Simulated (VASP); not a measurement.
LaZn:

```
La Zn
1.0
     3.75000    0.00000    0.00000
     0.00000    3.75000    0.00000
     0.00000    0.00000    3.75000
La Zn
1 1
Direct
  0.50000 0.50000 0.50000
  0.00000 0.00000 0.00000
```

- Program: VASP 6.6.1
- Task: relaxation of cell and atoms
- Functional: LDA
- Potentials or basis: VASP PAW LDA potentials, release 64 (La, Zn)
- Cutoff: 600 eV
- k mesh: 6 × 6 × 6
- Occupations: fermi-dirac, width 0.1 eV
- Spin: no spin polarisation

At the start: pressure -4.1 GPa; volume 26.37 Å³/atom.

How do energy, volume and symmetry change on relaxing?

Over 3 steps the energy falls by 28.6 meV/atom and the volume is 24.24 Å³/atom (-8.1 %); space group Pm-3m (No. 221, to 0.1 Å) before and after.

Step by step:
```csv
step,energy change (eV),largest force (eV/Å),pressure (GPa),volume (Å³)
1,0.0000,0.0000,-4.06,52.73
2,-0.0553,0.0000,0.79,47.80
3,-0.0572,0.0000,0.03,48.47
```

Final structure:
```
La Zn
1.0
     3.64610    0.00000    0.00000
     0.00000    3.64610    0.00000
     0.00000    0.00000    3.64610
La Zn
1 1
Direct
  0.50000 0.50000 0.50000
  0.00000 0.00000 0.00000
```

The LDA cell relaxation behind this (2 atoms in its input) took 46 s of wall time on one MPI rank of Intel Xeon 8481C. The command was `mpirun -np 1 vasp_std > vasp.out`. The host was shared with other jobs.
